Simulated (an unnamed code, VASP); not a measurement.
**Ti: VASP beside the unnamed code**

```xyz
15
Lattice="5.8787 0.0000 0.0000 -2.9394 5.0911 0.0000 0.0000 0.0000 9.2970" Properties=species:S:1:pos:R:3 pbc="T T T"
Ti    0.0198    1.7161    1.1477
Ti    1.6057    0.9421    3.4177
Ti    1.6038    0.9437    8.1777
Ti   -1.4858    4.2940    1.1476
Ti   -0.0994    3.3904    3.4499
Ti   -2.0693    4.7710    5.7971
Ti   -0.1023    3.3898    8.1411
Ti    3.0593    1.7220    1.1509
Ti    4.5308    0.7754    3.5671
Ti    3.1235    1.8686    5.7986
Ti    4.5261    0.7751    8.0319
Ti    1.4136    4.2419    1.1479
Ti    2.9252    3.4642    3.4728
Ti    1.1614    3.9798    5.7965
Ti    2.9229    3.4595    8.1238
```

Alike in both runs: task single point; functional r2SCAN; k mesh 4 × 4 × 2; occupations methfessel-paxton of order 1, width 0.1 eV; no spin polarisation.

```csv
,VASP,unnamed code
version,VASP 6.6.1,unnamed code
potentials or method,"VASP PAW PBE potentials, release 64 (Ti_sv), cutoff 440 eV",plane-wave PAW DFT
valence electrons in the cell,180,180
```

VASP gave:

```
rms of the force components (eV/Å) : 0.023
```

Q: Estimate the unnamed code's values.

A: rms of the force components (eV/Å): 0.022.

VASP's potentials were made for PBE, not for r2SCAN. Atom by atom the forces differ by 0.006 eV/Å (rms over components).

Cost of the runs:

|  | VASP | unnamed code |
| --- | --- | --- |
| wall time | not given | 28 s |
| run on | 1 core | 8 threads |
| processor | Intel Xeon Platinum 8488C (Sapphire Rapids) | Intel Xeon Platinum 8375C (Ice Lake) |
| launch command | `mpirun -np 1 vasp_std > vasp.out` | `dft run input.yaml --threads 8 --pin off --max-ram 19783MiB --backend cpu --events-out ev --progress --plain --runs-dir out` |

Each run was timed once on a shared host, so it is rough. A run may also have computed things that aren't shown. The unnamed code was a development build. These times show the scale of the cost.
